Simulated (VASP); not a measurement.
# O in VASP: further runs

O is run at these levels: PBE+D3(BJ); tasks: single point.

Everything below comes from runs of VASP 6.6.1. Logs are shortened: lines on timing, memory, paths and dates and some standing lists are left out, and cuts for length are marked.

## 1. The cell of the first run

The cell holds a disordered packing, 16 atoms: a = 6.969 Å, b = 6.969 Å, c = 6.969 Å, α = 90.00°, β = 90.00°, γ = 90.00°.

## 2. Single point, PBE+D3(BJ), collinear spin, ferromagnetic start

The input, INCAR:

```
SYSTEM = O
PREC = Accurate
ENCUT = 520
EDIFF = 1E-6
ISMEAR = -1
SIGMA = 0.05
LREAL = .False.
LASPH = .True.
NELM = 200
ALGO = Normal
ISIF = 2
LWAVE = .False.
LCHARG = .False.
ISPIN = 2
MAGMOM = 1 1 1 1 1 1 1 1 1 1 1 1 1 1 1 1
LORBIT = 11
GGA = PE
IVDW = 12
NBANDS = 66
GGA_COMPAT = .False.
```

The input, KPOINTS:

```
Automatic mesh
0
Gamma
  1 1 1
  0 0 0
```

The input, POSCAR:

```
O
1.0
    6.9685670000      0.0000000000      0.0000000000
    0.0000000000      6.9685670000      0.0000000000
    0.0000000000      0.0000000000      6.9685670000
O
16
Direct
    0.8654003040      0.3513204365      0.9416857153
    0.7188995959      0.3782843732      0.8433728197
    0.2876775096      0.5539445915      1.0855459953
    0.3185016374      0.3868083639      1.0417780298
    0.7838196863      0.2042887727      0.4825812825
    0.7719090596      0.1328393628      0.3208407123
    0.3472736934      0.4584443258      0.4741433928
    0.2564515775      0.4327145021      0.6174296667
    0.3195491986      0.9878501563      0.3582515602
    0.1849878174      1.0017985046      0.4750187521
    0.5605600118      0.9264028028      0.8594306405
    0.5872656459      0.8315052435      1.0058021972
    0.1620993240      0.9297750886      0.9560502181
   -0.0005309556      0.9114068933      0.8968127881
    0.8031206416      0.5719970835      0.4783623376
    0.7472698476      0.7356031735      0.4522163595
```

Potentials or basis: VASP PAW PBE potentials, release 64 (O).

Launch:

```
cat potpaw_PBE.64/O/POTCAR > POTCAR
mpirun -np 1 vasp_gam > vasp.out
```

OUTCAR:

```text
SYSTEM = O
   PREC = Accurate
   ENCUT = 520
   EDIFF = 1E-6
   ISMEAR = -1
   LREAL = .False.
   LASPH = .True.
   NELM = 200
   ISIF = 2
   ISPIN = 2
   LORBIT = 11
   GGA = PE
   IVDW = 12
 IVDW          = 12

 ion  position               nearest neighbor table
   1  0.865  0.351  0.942-   2 1.24
   2  0.719  0.378  0.843-   1 1.24
   3  0.288  0.554  0.086-   4 1.22
   4  0.319  0.387  0.042-   3 1.22
   5  0.784  0.204  0.483-   6 1.23
   6  0.772  0.133  0.321-   5 1.23
[... 8 lines left out ...]
  15  0.803  0.572  0.478-  16 1.22
  16  0.747  0.736  0.452-  15 1.22

  LATTYP: Found a simple cubic cell.
 ALAT       =     6.9685670000

  Lattice vectors:

 A1 = (   6.9685670000,   0.0000000000,   0.0000000000)
 A2 = (   0.0000000000,   6.9685670000,   0.0000000000)
 A3 = (   0.0000000000,   0.0000000000,   6.9685670000)

Analysis of symmetry for initial positions (statically):
=====================================================================
 Subroutine PRICEL returns:
 Original cell was already a primitive cell.

 Routine SETGRP: Setting up the symmetry group for a
 simple cubic supercell.

 Subroutine GETGRP returns: Found  1 space group operations
 (whereof  1 operations were pure point group operations)
 out of a pool of 48 trial point group operations.

The static configuration has the point symmetry C_1 .

Analysis of symmetry for dynamics (positions and initial velocities):
=====================================================================
 Subroutine PRICEL returns:
 Original cell was already a primitive cell.

 Routine SETGRP: Setting up the symmetry group for a
 simple cubic supercell.

 Subroutine GETGRP returns: Found  1 space group operations
 (whereof  1 operations were pure point group operations)
 out of a pool of 48 trial point group operations.

The dynamic configuration has the point symmetry C_1 .

Analysis of structural, dynamic, and magnetic symmetry:
=====================================================================
 Subroutine PRICEL returns:
 Original cell was already a primitive cell.

 Routine SETGRP: Setting up the symmetry group for a
 simple cubic supercell.

 Subroutine GETGRP returns: Found  1 space group operations
 (whereof  1 operations were pure point group operations)
 out of a pool of 48 trial point group operations.

The overall configuration has the point symmetry C_1 .
[... 142 lines left out ...]

 Free energy of the ion-electron system (eV)
  ---------------------------------------------------
  ext. energy  EPLUGINS =         0.00000000
  ---------------------------------------------------
  free energy    TOTEN  =       -78.88688809 eV

  energy without entropy =      -78.88688750  energy(sigma->0) =      -78.88688779

 E-fermi :  -2.3673     XC(G=0):  -6.5279

 val. band max:       -3.1380924305   @ k =   0.0000   0.0000   0.0000
 cond. band min:      -1.6079751838   @ k =   0.0000   0.0000   0.0000
 fundamental gap:      1.5301172467
 Fermi energy:        -2.3673064662

 spin component 1

 k-point     1 :       0.0000    0.0000    0.0000
  band No.  band energies     occupation
      1     -29.9877      1.00000
      2     -29.5260      1.00000
      3     -29.4322      1.00000
      4     -29.2714      1.00000
      5     -29.1308      1.00000
      6     -29.0056      1.00000
[... 52 lines left out ...]
     59       4.5027      0.00000
     60       4.8017      0.00000
 Fermi energy:        -2.3673064662

 spin component 2

 k-point     1 :       0.0000    0.0000    0.0000
  band No.  band energies     occupation
      1     -28.8016      1.00000
      2     -28.3254      1.00000
      3     -28.2246      1.00000
      4     -28.0619      1.00000
      5     -27.9174      1.00000
      6     -27.7864      1.00000
[... 52 lines left out ...]
     59       5.1357      0.00000
     60       5.3909      0.00000
 [bands above 60 left out]

------------------------ aborting loop because EDIFF is reached ----------------------------------------

 Edisp (eV)   -0.56317

 E8    (eV) :    -0.1295

  FORCE on cell =-STRESS in cart. coord.  units (eV):
  Direction    XX          YY          ZZ          XY          YZ          ZX
  --------------------------------------------------------------------------------------
  -------------------------------------------------------------------------------------
  Total       1.65079     2.99883     2.61962     0.14913    -0.76553    -0.99297
  in kB       7.81579    14.19814    12.40275     0.70605    -3.62444    -4.70130
  external pressure =       11.47 kB  Pullay stress =        0.00 kB

 VOLUME and BASIS-vectors are now :
 -----------------------------------------------------------------------------
  energy-cutoff  :      520.00
  volume of cell :      338.40
      direct lattice vectors                 reciprocal lattice vectors
     6.968567000  0.000000000  0.000000000     0.143501526  0.000000000  0.000000000
     0.000000000  6.968567000  0.000000000     0.000000000  0.143501526  0.000000000
     0.000000000  0.000000000  6.968567000     0.000000000  0.000000000  0.143501526

 POSITION                                       TOTAL-FORCE (eV/Angst)
 -----------------------------------------------------------------------------------
      6.03060      2.44820      6.56220        -0.593370      0.142998     -0.417051
      5.00970      2.63610      5.87710         0.592566     -0.096349      0.535173
      2.00470      3.86020      0.59613        -0.198659      0.668799      0.102120
      2.21950      2.69550      0.29113         0.117514     -0.779924     -0.143093
      5.46210      1.42360      3.36290        -0.030077     -0.375843     -0.112857
      5.37910      0.92570      2.23580         0.004863      0.101207      0.035483
[... 8 lines left out ...]
      5.59660      3.98600      3.33350         0.382331     -0.820368      0.092938
      5.20740      5.12610      3.15130        -0.343456      1.106168     -0.151476
 -----------------------------------------------------------------------------------
    total drift:                                0.001019      0.003138      0.001297

  FREE ENERGIE OF THE ION-ELECTRON SYSTEM (eV)
  ---------------------------------------------------
  free  energy   TOTEN  =       -79.4500579409 eV

  energy  without entropy=      -79.4500573499  energy(sigma->0) =      -79.45005765

 total charge

# of ion       s       p       d       tot
------------------------------------------
    1        1.611   3.263   0.000   4.874
    2        1.612   3.262   0.000   4.874
    3        1.613   3.294   0.000   4.906
    4        1.612   3.292   0.000   4.904
    5        1.614   3.275   0.000   4.889
    6        1.612   3.276   0.000   4.888
[... 8 lines left out ...]
   15        1.614   3.299   0.000   4.913
   16        1.613   3.297   0.000   4.910
--------------------------------------------------
tot         25.803  52.622   0.000  78.425

 magnetization (x)

# of ion       s       p       d       tot
------------------------------------------
    1        0.010   0.801   0.000   0.812
    2        0.011   0.807   0.000   0.818
    3        0.011   0.801   0.000   0.812
    4        0.011   0.800   0.000   0.811
    5        0.011   0.803   0.000   0.814
    6        0.011   0.802   0.000   0.813
[... 8 lines left out ...]
   15        0.011   0.800   0.000   0.811
   16        0.010   0.802   0.000   0.812
--------------------------------------------------
tot          0.169  12.812   0.000  12.981
```

Wall time 96 s (1 thread of Intel Xeon (Emerald Rapids), shared host); peak memory 0.48 GiB.

What came out:

```
Free energy                                           : -79.4501 eV
Pressure                                              : 1.1 GPa
Largest force                                         : 3.090 eV/Å
Net moment                                            : 16.00 μB per cell
Site moments                                          : O +0.81, +0.82, +0.80 (each value once) μB
Valence electrons inside the program's atomic spheres : O 4.87, 4.91, 4.90, 4.89, 4.95, 4.92 (each value once)
Dispersion energy per atom                            : -0.035 eV
```

Forces in eV/Å, atoms in the order of the input:
```
O   -0.593  0.143 -0.417
O    0.593 -0.096  0.535
O   -0.199  0.669  0.102
O    0.118 -0.780 -0.143
O   -0.030 -0.376 -0.113
O    0.005  0.101  0.035
O    1.623  0.450 -2.479
O   -1.617 -0.430  2.597
O   -0.608  0.053  0.592
O    0.653 -0.104 -0.567
O    0.039  0.132 -0.220
O    0.077 -0.094  0.189
O    1.375  0.231  0.492
O   -1.473 -0.185 -0.546
O    0.382 -0.820  0.093
O   -0.343  1.106 -0.151
```

Stress tensor (GPa, compression positive):
```
 0.78  0.07 -0.47
 0.07  1.42 -0.36
-0.47 -0.36  1.24
```

Levels at points of the mesh, in eV from the Fermi level:
Spin up:
```tsv
k point	band 53	band 54	band 55	band 56	band 57	band 58	band 59	band 60
(0.00, 0.00, 0.00)	-0.95	-0.87	-0.80	-0.77	5.39	6.68	6.87	7.17
```
Spin down:
| k point | band 36 | band 37 | band 38 | band 39 | band 40 | band 41 | band 42 | band 43 | band 44 | band 45 |
| --- | --- | --- | --- | --- | --- | --- | --- | --- | --- | --- |
| (0.00, 0.00, 0.00) | -5.50 | -5.46 | -5.42 | -5.38 | -5.36 | 0.76 | 0.83 | 0.90 | 0.93 | 0.96 |

Caveat: the k points lie up to 0.90 Å⁻¹ apart, too coarse for converged energies, forces and pressures; the standard files for N, O and F lose accuracy on very short bonds; the atoms stand as in a frame of molecular dynamics.

## 3. Single point, PBE+D3(BJ), collinear spin, ferromagnetic start

The input, INCAR:

```
PREC = Accurate
ENCUT = 1000
EDIFF = 1E-6
ISMEAR = -1
SIGMA = 0.05
LREAL = Auto
LASPH = True
NELM = 200
ALGO = Normal
ISIF = 2
LWAVE = False
LCHARG = False
ISPIN = 2
MAGMOM = 1 1 1 1 1 1 1 1 1 1 1 1 1 1 1 1
LORBIT = 11
GGA = PE
IVDW = 12
NBANDS = 66
GGA_COMPAT = False
```

The input, KPOINTS:

```
regular mesh
0
Gamma
  1 1 1
```

The input, POSCAR:

```
O
1.0
    6.9685670000      0.0000000000      0.0000000000
    0.0000000000      6.9685670000      0.0000000000
    0.0000000000      0.0000000000      6.9685670000
O
16
Direct
    0.8478526102      0.3975017315      0.8706977346
    0.7042174516      0.4419810077      0.9600651831
    0.2323619202      0.3842867382      1.1403529172
    0.2671010815      0.2562157724      1.0258684124
    0.8200670828      0.1339560375      0.4789992999
    0.7922804143      0.1612450134      0.3086551528
    0.3743155874      0.4019092552      0.5774497843
    0.2752401447      0.5192449941      0.6613630775
    0.3773886368      0.8579913636      0.3855505906
    0.2689679220      0.9916844538      0.4179395337
    0.5716715025      0.9831295412      0.8307953155
    0.5816368217      0.8810998226      0.9727549181
    0.0980848936      0.8187538548      0.9885717454
    0.0350564136      0.8701890982      0.8335667622
    0.7580159904      0.6200791893      0.4534459043
    0.9105252270      0.6706823265      0.3842218684
```

Potentials or basis: VASP PAW PBE potentials, release 64 (O_h).

Launch:

```
cat potpaw_PBE.64/O_h/POTCAR > POTCAR
mpirun -np 1 vasp_gam > vasp.out
```

Run time: 5 min. Hardware: 1 thread of Intel Xeon Platinum 8259CL at 2.50GHz (Skylake/Cascade Lake), shared host; peak memory 0.93 GiB.

The run converged. Its results:

```yaml
Free_energy: -81.0721 eV
Pressure: -0.1 GPa
Largest_force: 0.222 eV/Å
Net_moment: 16.00 μB per cell
Site_moments: O +0.62 μB
Valence_electrons_inside_the_program's_atomic_spheres: O 3.31
Dispersion_energy_per_atom: -0.035 eV
```

Forces in eV/Å, atoms in the order of the input:
```
O   -0.010  0.000  0.010
O    0.004 -0.004 -0.017
O    0.038 -0.144 -0.135
O   -0.044  0.151  0.156
O    0.009 -0.007  0.040
O   -0.007  0.007 -0.047
O   -0.029  0.054  0.052
O    0.045 -0.061 -0.038
O   -0.077  0.103  0.018
O    0.077 -0.103 -0.019
O   -0.015 -0.070  0.092
O    0.006  0.073 -0.106
O   -0.024  0.026 -0.099
O    0.020 -0.024  0.092
O    0.067  0.018 -0.018
O   -0.061 -0.021  0.019
```

Stress tensor (GPa, compression positive):
```
-0.09  0.03  0.02
 0.03 -0.08 -0.09
 0.02 -0.09 -0.15
```

Levels at points of the mesh, in eV from the Fermi level:
Spin up:
```csv
k point,band 54,band 55,band 56,band 57,band 58,band 59
"(0.00, 0.00, 0.00)",-1.00,-0.97,-0.93,5.50,6.63,7.14
```
Spin down:
```tsv
k point	band 38	band 39	band 40	band 41	band 42	band 43
(0.00, 0.00, 0.00)	-5.55	-5.52	-5.47	0.94	0.96	0.98
```

Caveat: the k points lie up to 0.90 Å⁻¹ apart, too coarse for converged energies, forces and pressures.

## 4. Single point, PBE+D3(BJ), collinear spin, ferromagnetic start

The input, INCAR:

```
PREC = Accurate
ENCUT = 520
EDIFF = 1E-6
ISMEAR = -1
SIGMA = 0.05
LREAL = False
LASPH = True
NELM = 200
ALGO = Normal
ISIF = 2
LWAVE = False
LCHARG = False
ISPIN = 2
MAGMOM = 0.56 0.56 0.56 0.56 0.56 0.55 0.56 0.56 0.56 0.56 0.56 0.56 0.56 0.56 0.56 0.56
LORBIT = 11
GGA = PE
IVDW = 12
NBANDS = 66
GGA_COMPAT = False
```

KPOINTS is that of step 3.

The input, POSCAR:

```
O
1.0
    6.9685670000      0.0000000000      0.0000000000
    0.0000000000      6.9685670000      0.0000000000
    0.0000000000      0.0000000000      6.9685670000
O
16
Direct
    0.8499882400      0.4233008020      0.8453531408
    0.7935777901      0.3577349547      0.9965893992
    0.2461768682      0.4669970167      1.1157100161
    0.2711174335      0.3035487784      1.1633668730
    0.7563678444      0.1244875740      0.4953529183
    0.7990021478      0.1061624291      0.3309575699
    0.2994876852      0.4763676664      0.5546333988
    0.2520747809      0.6110868992      0.6577535955
    0.3606623858      0.9743897131      0.3714393504
    0.2362896131      1.0127189708      0.4898855102
    0.5459802568      0.9417000655      0.8030201905
    0.6008839407      0.9068722450      0.9610010207
    0.0472981030      0.9360891558      0.9647177103
    0.0260311769      0.8941723600      0.7979258863
    0.8046704581      0.5310417479      0.3930793806
    0.8646110456      0.6941312324      0.4021486771
```

Potentials or basis: VASP PAW PBE potentials, release 64 (O).

Launch:

```
cat potpaw_PBE.64/O/POTCAR > POTCAR
mpirun -np 1 vasp_gam > vasp.out
```

Run time: 79 s. Hardware: 1 thread of Intel Xeon 8481C, shared host; peak memory 0.48 GiB.

It converged, with:

- Free energy: -79.2880 eV
- Pressure: 3.2 GPa
- Largest force: 3.577 eV/Å
- Net moment: 16.00 μB per cell
- Site moments: O +0.81, +0.80 (each value once) μB
- Valence electrons inside the program's atomic spheres: O 4.92, 4.94, 4.96, 4.90, 4.93 (each value once)
- Dispersion energy per atom: -0.036 eV

Forces in eV/Å, atoms in the order of the input:
```
O    0.475  0.584 -1.304
O   -0.508 -0.540  1.208
O   -0.410  2.664 -0.784
O    0.412 -2.558  0.653
O   -0.862  0.386  3.410
O    0.913 -0.381 -3.411
O    0.139 -0.326 -0.184
O   -0.019  0.168  0.201
O    0.325 -0.208 -0.287
O   -0.279  0.162  0.193
O   -1.201  0.723 -3.216
O    1.124 -0.773  3.306
O    0.308  0.494  1.971
O   -0.404 -0.438 -1.766
O   -0.558 -1.469 -0.049
O    0.544  1.513  0.058
```

Stress tensor (GPa, compression positive):
```
 0.76 -0.07 -0.14
-0.07  2.94 -0.54
-0.14 -0.54  5.91
```

Levels at points of the mesh, in eV from the Fermi level:
Spin up:
```csv
k point,band 52,band 53,band 54,band 55,band 56,band 57,band 58,band 59,band 60,band 61
"(0.00, 0.00, 0.00)",-1.03,-1.00,-0.96,-0.81,-0.73,5.15,6.77,6.93,7.28,7.40
```
Spin down:
```tsv
k point	band 36	band 37	band 38	band 39	band 40	band 41	band 42	band 43	band 44	band 45
(0.00, 0.00, 0.00)	-5.84	-5.78	-5.72	-5.67	-5.56	0.75	0.78	0.87	0.92	0.98
```

Caveat: the k points lie up to 0.90 Å⁻¹ apart, too coarse for converged energies, forces and pressures; the standard files for N, O and F lose accuracy on very short bonds.

## 5. The runs side by side

| potentials or basis | cell | cutoff (eV) | pressure (GPa) | moment (μB) | largest force (eV/Å) |
| --- | --- | --- | --- | --- | --- |
| VASP PAW PBE potentials, release 64 (O) | as given, atomic positions A | 520 | 1.1 | 16.00 | 3.09 |
| VASP PAW PBE potentials, release 64 (O_h) | as given, atomic positions B | 1000 | -0.1 | 16.00 | 0.22 |
| VASP PAW PBE potentials, release 64 (O) | as given, atomic positions C | 520 | 3.2 | 16.00 | 3.58 |

Alike in all rows: task single point; level PBE+D3(BJ); spin collinear, ferromagnetic start; k mesh 1 × 1 × 1; smearing fermi-dirac 0.05 eV.

Caveats: all runs use coarse meshes; the standard files for N, O and F lose accuracy on very short bonds (at least some runs); the atoms stand as in a frame of molecular dynamics (at least some runs).

Total energies depend on the potentials used, so only differences within one code and one set of settings carry meaning.
